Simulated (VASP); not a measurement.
The system is Ta.

```
CELL_PARAMETERS angstrom
-1.65157 1.65157 1.65157
1.65157 -1.65157 1.65157
1.65157 1.65157 -1.65157
ATOMIC_POSITIONS crystal
Ta 0.00000 0.00000 0.00000
```

```yaml
Program: VASP 6.6.1
Task: relaxation of cell and atoms
Functional: PBEsol
Potentials_or_basis: VASP PAW PBE potentials, release 64 (Ta_pv)
Cutoff: 500 eV
k_mesh: 18 × 18 × 18
Occupations: fermi-dirac, width 0.08 eV
Spin: no spin polarisation
```

At the start: pressure -3.8 GPa; volume 18.02 Å³/atom.

Question: Where does the relaxation end?

Answer: Over 4 steps the energy falls by 4.1 meV/atom and the volume is 17.68 Å³/atom (-1.9 %); space group Im-3m (No. 229, to 0.1 Å) before and after.

Step by step:
```csv
step,energy change (eV),largest force (eV/Å),pressure (GPa),volume (Å³)
1,0.0000,0.0000,-3.82,18.02
2,0.0185,0.0000,9.94,16.92
3,-0.0041,0.0000,-0.06,17.68
4,-0.0041,0.0000,0.02,17.68
```

Final structure:
```xyz
1
Lattice="-1.6411 1.6411 1.6411 1.6411 -1.6411 1.6411 1.6411 1.6411 -1.6411" Properties=species:S:1:pos:R:3 pbc="T T T"
Ta    1.6411    1.6411    1.6411
```

Caveat: the PAW data sets were made with another functional, which shifts forces and pressure a little.

The PBEsol cell relaxation behind this needed 47 s of wall time on one MPI rank of Intel Xeon (Emerald Rapids). The command was `mpirun -np 1 vasp_std > vasp.out`. The host was shared, so the time is rough.
